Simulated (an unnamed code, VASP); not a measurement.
One calculation of CoO, two programs

```
CELL_PARAMETERS angstrom
-1.49885 1.49885 2.26537
1.49885 -1.49885 2.26537
1.49885 1.49885 -2.26537
ATOMIC_POSITIONS crystal
Co 0.00000 0.00000 0.00000
O 0.50000 0.50000 0.00000
```

Alike in both runs: functional PBE; k mesh 16 × 16 × 16; occupations gaussian, width 0.01 eV; collinear spin; Hubbard terms Co d U = 3.32 eV.

The unnamed code relaxed the structure, and its values are those at the end. VASP's run is a single point on that final structure, the one shown.

|  | VASP | unnamed code |
| --- | --- | --- |
| version | VASP 6.6.1 | unnamed code |
| potentials or method | VASP PAW PBE potentials, release 64 (Co, O) | scalar-relativistic, plane waves, PAW |
| plane-wave cutoff (eV) | 520 | 420 |
| valence electrons in the cell | 15 | 23 |

```csv
,VASP,unnamed code,unnamed code less VASP
gap on the k mesh at the Fermi level (eV),0.12,0.14,+0.016
least direct gap on the mesh (eV),1.04,1.39,+0.343
pressure (GPa),-3.3,0.0,+3.35
net moment per atom (μB),1.50,1.50,0.000
size of the moment on the site where the two differ most (μB),2.74,2.58,-0.153
```

Site moments also hang on the region over which each program counts them. The programs project onto different local orbitals, so the same U acts differently, and such runs can settle in different states. VASP's potentials hold 15 valence electrons a cell and the unnamed code's 23, so a difference there can come from the potentials and not from the codes.

Run times:

- unnamed code: 47 s of wall time on 2 threads of an Intel Xeon Platinum 8375C (Ice Lake), started by `dft run input.yaml --threads 2 --pin off --max-ram 7168MiB --backend cpu --events-out ev --progress --plain --runs-dir out`.

Each time is that of a single run on a shared host, so it is rough. The unnamed code's time covers its whole relaxation, of 2 steps. The unnamed code was a development build.
